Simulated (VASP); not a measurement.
Set up this calculation in VASP 6.6.1, as the native input.

```yaml
Task: single point
Functional: PBE
Potentials_or_basis: VASP PAW PBE potentials, release 64 (Rb_sv, O, Co)
Cutoff: 520 eV
k_mesh: 5 × 5 × 5
Occupations: fermi-dirac, width 0.01 eV
Spin: no spin polarisation
Dipole_correction: no
Further_INCAR_settings: ALGO = Normal; EDIFF = 1e-06; NBANDS = 28
```

The structure of Rb2CoO2 lies in POSCAR:

```
Rb2CoO2
1.0
    0.0000000000      4.2292600000      0.0000000000
    4.2292600000      0.0000000000      0.0000000000
    2.1146300000      2.1146300000     -6.6728100000
Rb O Co
2 2 1
Direct
    0.3451000000      0.3451000000      0.3098000000
    0.6549000000      0.6549000000      0.6902000000
    0.1273000000      0.1273000000      0.7454000000
    0.8727000000      0.8727000000      0.2546000000
    0.0000000000      0.0000000000      0.0000000000
```

These files were run (other wordings do the same):

INCAR

```
PREC     = Accurate       # precision mode
ENCUT    = 520            # plane-wave cutoff, eV
EDIFF    = 1E-6           # SCF threshold, eV
ISMEAR   = -1             # smearing method
SIGMA    = 0.01           # smearing width, eV
LREAL    = False          # projectors in reciprocal space
LASPH    = True           # aspherical terms in the spheres
NELM     = 100            # most SCF steps
ALGO     = Normal         # electronic algorithm
ISIF     = 2              # what is computed and relaxed
LWAVE    = False          # write WAVECAR
LCHARG   = False          # write CHGCAR
GGA      = PE             # functional
NBANDS   = 28             # bands
```

KPOINTS

```
regular mesh
0
Gamma
  5 5 5
```

Potentials or basis: VASP PAW PBE potentials, release 64 (Rb_sv, O, Co).

Command:

```console
$ cat potpaw_PBE.64/Rb_sv/POTCAR potpaw_PBE.64/O/POTCAR potpaw_PBE.64/Co/POTCAR > POTCAR
$ mpirun -np 1 vasp_std > vasp.out
```

It gave:

The pressure is -1.4 GPa. The largest force is 0.719 eV/Å and the band gap on the k mesh is zero (an odd number of electrons rules out a gap without spin polarisation).

Caveat: the run has no spin polarisation.

Wall time 38 s on 1 thread of Oxide Virtual Turin-like Processor (shared host), peak memory 0.21 GiB.
